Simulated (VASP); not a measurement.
# Sn in VASP: a series of runs

Runs on Sn. Level: r2SCAN. Tasks: single point.

All numbers are computed with VASP 6.6.1; they aren't measurements. Logs are shortened: lines on timing, memory, paths and dates and some standing lists are left out, and cuts for length are marked.

## (1) The cell of the first run

The structure is cubic, space group Im-3m (No. 229). Conventional cell: a = 3.972 Å, b = 3.972 Å, c = 3.972 Å, α = 90.00°, β = 90.00°, γ = 90.00°. Within 4.5 Å of Sn (site symmetry m-3m) lie 14 Sn at 3.44 to 3.97 Å.

This isn't the form of Sn at room conditions, which is tetragonal (white tin).

## (2) Single point, r2SCAN (strain +0.050 along x and y, +0.050 along z)

File POSCAR:

```
Sn
1.0
   -1.9858500898      1.9858500898      1.9858500898
    1.9858500898     -1.9858500898      1.9858500898
    1.9858500898      1.9858500898     -1.9858500898
Sn
1
Direct
    0.0000000000      0.0000000000      0.0000000000
```

File INCAR.step1:

```
SYSTEM = Sn
ALGO = Normal
EDIFF = 1E-5
ENCUT = 550
GGA = PE
GGA_COMPAT = .FALSE.
ISMEAR = 0
LASPH = .TRUE.
LCHARG = .FALSE.
LREAL = .FALSE.
LWAVE = .TRUE.
NBANDS = 13
NELM = 120
PREC = Accurate
SIGMA = 0.15
```

File INCAR.step2:

```
SYSTEM = Sn
ALGO = Normal
EDIFF = 1E-6
ENCUT = 550
GGA_COMPAT = .FALSE.
ISIF = 2
ISMEAR = 0
ISTART = 1
LASPH = .TRUE.
LCHARG = .TRUE.
LELF = .TRUE.
LMIXTAU = .TRUE.
LREAL = .FALSE.
LVHAR = .TRUE.
LWAVE = .FALSE.
METAGGA = R2SCAN
NBANDS = 13
NELM = 120
PREC = Accurate
SIGMA = 0.15
```

File KPOINTS:

```
k-points
0
G
  22 22 22
  0 0 0
```

Potentials or basis: VASP PAW PBE potentials, release 64 (Sn_d).

The run is started by

```sh
$ cat potpaw_PBE.64/Sn_d/POTCAR > POTCAR
$ cp INCAR.step1 INCAR
$ mpirun -np 1 vasp_std > vasp.out
$ cp INCAR.step2 INCAR
$ mpirun -np 1 vasp_std > vasp.out
```

OUTCAR:

```text
SYSTEM = Sn
   EDIFF = 1E-6
   ENCUT = 550
   ISIF = 2
   ISMEAR = 0
   ISTART = 1
   LASPH = .TRUE.
   LREAL = .FALSE.
   METAGGA = R2SCAN
   NELM = 120
   PREC = Accurate

 ion  position               nearest neighbor table
   1  0.000  0.000  0.000-

  LATTYP: Found a body centered cubic cell.
 ALAT       =     3.9717001796

  Lattice vectors:

 A1 = (  -1.9858500898,   1.9858500898,   1.9858500898)
 A2 = (   1.9858500898,  -1.9858500898,   1.9858500898)
 A3 = (   1.9858500898,   1.9858500898,  -1.9858500898)

Analysis of symmetry for initial positions (statically):
=====================================================================
 Subroutine PRICEL returns:
 Original cell was already a primitive cell.

 Routine SETGRP: Setting up the symmetry group for a
 body centered cubic supercell.

 Subroutine GETGRP returns: Found 48 space group operations
 (whereof 48 operations were pure point group operations)
 out of a pool of 48 trial point group operations.

The static configuration has the point symmetry O_h .

Analysis of symmetry for dynamics (positions and initial velocities):
=====================================================================
 Subroutine PRICEL returns:
 Original cell was already a primitive cell.

 Routine SETGRP: Setting up the symmetry group for a
 body centered cubic supercell.

 Subroutine GETGRP returns: Found 48 space group operations
 (whereof 48 operations were pure point group operations)
 out of a pool of 48 trial point group operations.

The dynamic configuration has the point symmetry O_h .

 Subroutine INISYM returns: Found 48 space group operations
 (whereof 48 operations are pure point group operations),
 and found     1 'primitive' translations

----------------------------------------------------------------------------------------

                                     Primitive cell

  volume of cell :      31.3256

  direct lattice vectors                    reciprocal lattice vectors
    -1.985850090  1.985850090  1.985850090     0.000000000  0.251781342  0.251781342
     1.985850090 -1.985850090  1.985850090     0.251781342  0.000000000  0.251781342
     1.985850090  1.985850090 -1.985850090     0.251781342  0.251781342  0.000000000

  length of vectors
     3.439593252  3.439593252  3.439593252     0.356072588  0.356072588  0.356072588

  position of ions in fractional coordinates (direct lattice)
     0.000000000  0.000000000  0.000000000

  ion indices of the primitive-cell ions
   primitive index   ion index
                 1           1
[... 80 lines left out ...]
   POTIM  = 0.5000    time-step for ionic-motion
   TEBEG  =    0.0;   TEEND  =   0.0 temperature during run
   PSTRESS=    0.0 pullay stress
   NELECT =      14.0000    total number of electrons
   NUPDOWN=      -1.0000    fix difference up-down
   EMIN   =  10.00;   EMAX   =-10.00  energy-range for DOS
   EFERMI =   0.00;   METHOD = LEGACY
   ISMEAR =     0;   SIGMA  =   0.15  broadening in eV -4-tet -1-fermi 0-gaus
   EFERMI_NEDOS =   21; number of points for ismear=-14 and -15
   IALGO  =     38    algorithm
   IMIX   =      4    mixing-type and parameters
     AMIX     =   0.40;   BMIX     =  1.00
     AMIX_MAG =   1.60;   BMIX_MAG =  1.00
  volume/ion in A,a.u.               =      31.33       211.40
  Fermi-wavevector in a.u.,A,eV,Ry     =   1.251654  2.365284 21.315410  1.566638
  Thomas-Fermi vector in A             =   2.385592
   LORBIT       =      0    0 simple, 1 ext, 2 COOP (PROOUT), +10 PAW based schemes
   METAGGA = R2SCAN    functional components
   LHFCALC =     F    Hartree Fock is set to
   AEXX    =    0.0000 exact exchange contribution
   IVDW    =     0    specifies the selected vdW correction
   LEPSILON=     F    determine dielectric tensor
   LRPA    =     F    only Hartree local field effects (RPA)
 non-spin polarized calculation
 Gauss-broadening in eV      SIGMA  =   0.15
  energy-cutoff  :      550.00
  volume of cell :       31.33
 maximum number of plane-waves:       945
   NGX = 13   NGY = 13   NGZ = 13

 number of electron      13.9999992 magnetization

 Free energy of the ion-electron system (eV)
  ---------------------------------------------------
  ext. energy  EPLUGINS =         0.00000000
  ---------------------------------------------------
  free energy    TOTEN  =       -24.41834636 eV

  energy without entropy =      -24.41067915  energy(sigma->0) =      -24.41451275

 E-fermi :   6.4208     XC(G=0): -10.5112

 val. band max:        6.3997016141   @ k =  -0.3636  -0.4545   0.0455
 cond. band min:       6.4307699640   @ k =  -0.4545   0.4545   0.3636
 fundamental gap:      0.0310683499
 Fermi energy:         6.4208154405

 k-point     1 :       0.0000    0.0000    0.0000
  band No.  band energies     occupation
      1     -15.7906      2.00000
      2     -15.7906      2.00000
      3     -15.7906      2.00000
      4     -15.6915      2.00000
      5     -15.6915      2.00000
      6      -4.2287      2.00000
      7      13.5359      0.00000
      8      13.5359      0.00000
      9      13.5359      0.00000
     10      18.6306      0.00000
     11      18.6306      0.00000
     12      18.6306      0.00000
     13      19.0422      0.00000
[... 354 lines left out ...]
  band No.  band energies     occupation
      1     -15.7956      2.00000
      2     -15.7805      2.00000
      3     -15.7374      2.00000
      4     -15.7021      2.00000
      5     -15.6937      2.00000
      6      -3.4304      2.00000
      7       9.5305      0.00000
      8      11.2417      0.00000
      9      12.4651      0.00000
     10      16.2958      0.00000
     11      16.7389      0.00000
     12      18.4419      0.00000
     13      20.2236      0.00000

 [... further k-points ...]

------------------------ aborting loop because EDIFF is reached ----------------------------------------

  FORCE on cell =-STRESS in cart. coord.  units (eV):
  Direction    XX          YY          ZZ          XY          YZ          ZX
  --------------------------------------------------------------------------------------
  -------------------------------------------------------------------------------------
  Total       -1.0732682     -1.0732682     -1.0732682      0.0000000      0.0000000     -0.0000000
  in kB      -54.8933163    -54.8933163    -54.8933163      0.0000000      0.0000000     -0.0000000
  external PRESSURE =     -54.8933163 kB  Pullay stress =       0.0000000 kB

 VOLUME and BASIS-vectors are now :
 -----------------------------------------------------------------------------
  energy-cutoff  :      550.00
  volume of cell :       31.33
      direct lattice vectors                 reciprocal lattice vectors
    -1.985850090  1.985850090  1.985850090     0.000000000  0.251781342  0.251781342
     1.985850090 -1.985850090  1.985850090     0.251781342  0.000000000  0.251781342
     1.985850090  1.985850090 -1.985850090     0.251781342  0.251781342  0.000000000

 POSITION                                       TOTAL-FORCE (eV/Angst)
 -----------------------------------------------------------------------------------
      0.00000      0.00000      0.00000         0.000000     -0.000000     -0.000000
 -----------------------------------------------------------------------------------
    total drift:                               -0.000000      0.000000      0.000000

  FREE ENERGIE OF THE ION-ELECTRON SYSTEM (eV)
  ---------------------------------------------------
  free  energy   TOTEN  =       -24.4183463577 eV

  energy  without entropy=      -24.4106791466  energy(sigma->0) =      -24.41451275
```

OSZICAR.step1:

```text
N       E                     dE             d eps       ncg     rms          rms(c)
DAV:   1     0.822681987881E+02    0.82268E+02   -0.74073E+03  8663   0.157E+03
DAV:   2     0.233623523789E+01   -0.79932E+02   -0.77603E+02  9008   0.339E+02
DAV:   3    -0.359517059626E+01   -0.59314E+01   -0.59048E+01 10256   0.756E+01
DAV:   4    -0.372471397839E+01   -0.12954E+00   -0.12952E+00 10051   0.120E+01
DAV:   5    -0.372942854864E+01   -0.47146E-02   -0.47145E-02 11426   0.222E+00    0.102E+00
DAV:   6    -0.372208304226E+01    0.73455E-02   -0.98109E-03 10871   0.155E+00    0.569E-01
DAV:   7    -0.372011767678E+01    0.19654E-02   -0.66020E-03 10626   0.119E+00    0.835E-02
DAV:   8    -0.372006388111E+01    0.53796E-04   -0.66903E-04 10398   0.418E-01    0.221E-02
DAV:   9    -0.372006513518E+01   -0.12541E-05   -0.94016E-06  7678   0.415E-02
   1 F= -.37200651E+01 E0= -.37159438E+01  d E =-.824261E-02
```

Run time: 15 min. Hardware: 1 thread of Oxide Virtual Turin-like, shared host; peak memory 0.23 GiB.

What came out:

- Free energy: -24.4183 eV
- Pressure: -5.5 GPa
- Band gap on the k mesh: zero (bands 7 and 8 overlap by 9.22 eV)

Levels at points of the mesh, in eV from the Fermi level:
```tsv
k point	band 5	band 6	band 7	band 8	band 9	band 10
(0.00, 0.00, 0.00)	-22.11	-10.65	7.12	7.12	7.12	12.21
(0.50, 0.00, 0.00)	-22.05	-6.53	-3.97	3.24	5.27	7.81
(0.50, 0.50, 0.50)	-22.07	-3.16	-0.45	-0.45	-0.45	4.27
```

Caveat: the cell differs from its parent crystal (strain +0.050 along x and y, +0.050 along z); the cell stands under tension; the PAW data sets were made with another functional, which shifts forces and pressure a little; spin-orbit coupling is left out, which moves the levels of the heavy elements.

[end of part 1 of 2]

The gap in the log of VASP goes by the Fermi energy; the results here count the filled bands.